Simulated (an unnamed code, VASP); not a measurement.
## Ru: VASP beside the unnamed code

Contents of POSCAR:

```
Ru
1.0
    0.0000000000      2.5818259214      2.5818259214
    2.5818259214      0.0000000000      2.5818259214
    2.5818259214      2.5818259214      0.0000000000
Ru
2
Direct
   -0.1475000000     -0.1175000000     -0.1175000000
    0.1475000000      0.1175000000      0.1175000000
```

File INCAR.step1:

```
SYSTEM = Ru
  ALGO = Normal
  EDIFF = 1E-5
  ENCUT = 460
  GGA = PE
  GGA_COMPAT = .FALSE.
  ISMEAR = -1
  LASPH = .TRUE.
  LCHARG = .FALSE.
  LREAL = .FALSE.
  LWAVE = .TRUE.
  NBANDS = 23
  NELM = 120
  PREC = Accurate
  SIGMA = 0.05
```

File INCAR.step2:

```
SYSTEM = Ru
  ALGO = Normal
  EDIFF = 1E-8
  ENCUT = 460
  GGA_COMPAT = .FALSE.
  ISIF = 2
  ISMEAR = -1
  ISTART = 1
  LASPH = .TRUE.
  LCHARG = .FALSE.
  LEFG = .TRUE.
  LMIXTAU = .TRUE.
  LREAL = .FALSE.
  LWAVE = .FALSE.
  METAGGA = R2SCAN
  NBANDS = 23
  NELM = 120
  PREC = Accurate
  SIGMA = 0.05
```

Contents of KPOINTS:

```
k-points
0
G
  10 10 10
  0 0 0
```

Input for the unnamed code:

```yaml
crystal:
  lattice:
    - [0.0, 2.5818259214, 2.5818259214]
    - [2.5818259214, 0.0, 2.5818259214]
    - [2.5818259214, 2.5818259214, 0.0]
  atoms:
    - { symbol: Ru, position: [-0.1475, -0.1175, -0.1175] }
    - { symbol: Ru, position: [0.1475, 0.1175, 0.1175] }
kpoints:
  mp_grid: { grid: [10, 10, 10] }
scf:
  occupations: { method: fermi_dirac, width: 0.05 }
hamiltonian:
  xc: r2scan
  pseudopotentials: { kind: paw }
output:
  forces: true
  stress: true
  eigenvalues: true
  efg: { contact_densities: true }
  populations: true
```

Change from the starting cell: shortest bond scaled by 0.94, PAW files.

Alike in both runs: task electric field gradients; functional r2SCAN; k mesh 10 × 10 × 10; occupations fermi-dirac, width 0.05 eV; no spin polarisation.

```csv
,VASP,unnamed code
version,VASP 6.6.1,unnamed code
potentials or method,"VASP PAW PBE potentials, release 64 (Ru_sv)","PAW with the unnamed code's default frozen-core files, scalar-relativistic"
plane-wave cutoff (eV),460,500
valence electrons in the cell,32,32
```

```csv
,VASP,unnamed code,unnamed code less VASP
rms of the force components (eV/Å),1.718,1.681,-0.0370
size of Vzz on the site where it differs most (V/Å²),87.8,100.9,+13.04
```

VASP's potentials were made for PBE, not for r2SCAN. Atom by atom the forces differ by 0.037 eV/Å (rms over components).

Cost of the runs:

|  | VASP | unnamed code |
| --- | --- | --- |
| wall time | not given | 11 s |
| run on | 1 core | 1 thread |
| processor | Intel Xeon Platinum 8175M (Skylake/Cascade Lake) | Arm Neoverse V2 |
| launch command | `mpirun -np 1 vasp_std > vasp.out` | `dft run input.yaml --threads 1 --pin off --max-ram 2048MiB --backend cpu --events-out ev --progress --plain --runs-dir out` |

Each run was timed once on a host shared with other jobs, which can slow it. A time includes anything else that the run computed. The unnamed code was a development build. These times show the scale of the cost.
